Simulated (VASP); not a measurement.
Here is a VASP 6.6.1 calculation.

The input INCAR:

```
SYSTEM = Hf7CuO16
ALGO = Normal ; EDIFF = 1E-6
ENCUT = 520 ; GGA = PE
GGA_COMPAT = .False. ; ISIF = 2
ISMEAR = -1 ; ISPIN = 2
LASPH = .True. ; LCHARG = .False.
LMAXMIX = 4 ; LORBIT = 11
LREAL = .False. ; LWAVE = .False.
MAGMOM = 0 0 0 0 0 0 0 0.93 0.1 0.05 0.01 0 0.1 0.02 0.08 0.01 0.02 0.22 0 0.22 0.03 0.01 0.26 0.01 ; NBANDS = 110
NELECT = 178.0 ; NELM = 200
NUPDOWN = 2.0 ; PREC = Accurate
SIGMA = 0.01
```

KPOINTS

```
k-points
0
Gamma
  1 1 1
  0 0 0
```

The input POSCAR:

```
Hf7CuO16
1.0
   -0.8929106187      5.2124939765      5.2775973300
    4.2687115496      0.0000000000      5.2725637241
    5.1616221682      5.2124939765     -0.0050336059
Hf Cu O
7 1 16
Direct
    0.4473098344      0.2602678493      0.0197721532
    0.9333168156      0.7665869503      0.5098314587
    0.0161882560      0.7756051980      0.9410581980
    0.5082282018      0.2742017629      0.4465500020
    0.0554467984      0.2311289966      0.4904084671
    0.5563204379      0.7375973370      0.9772477159
    0.9916458028      0.2205598596      0.0548883450
    0.4724335764      0.6877352715      0.5535579601
    0.1261634522      0.8429723107      0.6057777264
    0.6367250793      0.3402342136      0.1063135433
    0.1100752195      0.4157831394      0.1341219733
    0.6196328534      0.9350346823      0.6487441505
    0.3662787179      0.6569420392      0.8898526379
    0.8697222960      0.1607013390      0.3845129903
    0.3923404570      0.0870200405      0.3701050064
    0.8938885706      0.5790601762      0.8694381342
    0.3044583146      0.0314665293      0.0413841880
    0.7950636316      0.5369362396      0.5416908212
    0.0433588199      0.1211956860      0.8030366485
    0.5428998528      0.6111537053      0.2988964992
    0.1906870844      0.4651485661      0.4664228224
    0.7003643928      0.9667562290      0.9657058038
    0.4534792916      0.3695128476      0.7036340494
    0.9618907798      0.8764498789      0.1937201761
```

Potentials or basis: VASP PAW PBE potentials, release 64 (Hf_pv, Cu, O).

Command:

```bash
$ cat potpaw_PBE.64/Hf_pv/POTCAR potpaw_PBE.64/Cu/POTCAR potpaw_PBE.64/O/POTCAR > POTCAR
$ mpirun -np 1 vasp_gam > vasp.out
```

Q: Predict the largest force.

A: 0.474 eV/Å.

Forces in eV/Å, atoms in the order of the input:
```
Hf   0.064 -0.056  0.100
Hf  -0.022 -0.121  0.243
Hf  -0.195 -0.046  0.114
Hf  -0.142  0.121 -0.110
Hf  -0.119  0.091 -0.117
Hf  -0.261 -0.071  0.109
Hf   0.069  0.042 -0.029
Cu   0.023 -0.032  0.134
O    0.457  0.052 -0.115
O    0.115  0.083 -0.155
O   -0.186  0.136  0.032
O   -0.042  0.055  0.187
O    0.099  0.140 -0.178
O   -0.210 -0.138  0.222
O    0.106 -0.138  0.086
O    0.208 -0.078 -0.127
O    0.124  0.067 -0.130
O    0.053  0.220 -0.163
O   -0.048 -0.062  0.203
O   -0.092 -0.064 -0.065
O   -0.065 -0.078  0.093
O   -0.022 -0.078  0.183
O   -0.055 -0.059 -0.274
O    0.140  0.013 -0.244
```

Caveat: the k points lie up to 1.11 Å⁻¹ apart, too coarse for converged energies, forces and pressures; the cell carries a net charge on a neutralising background, which shifts energy and pressure; the total moment is fixed, so each spin has its own Fermi level and the state may be an excited one.

Run time: the PBE single point behind this (24 atoms in its input) took 3.4 min of wall time on one MPI rank of Intel Xeon 8481C. The host was shared, so the time is rough.
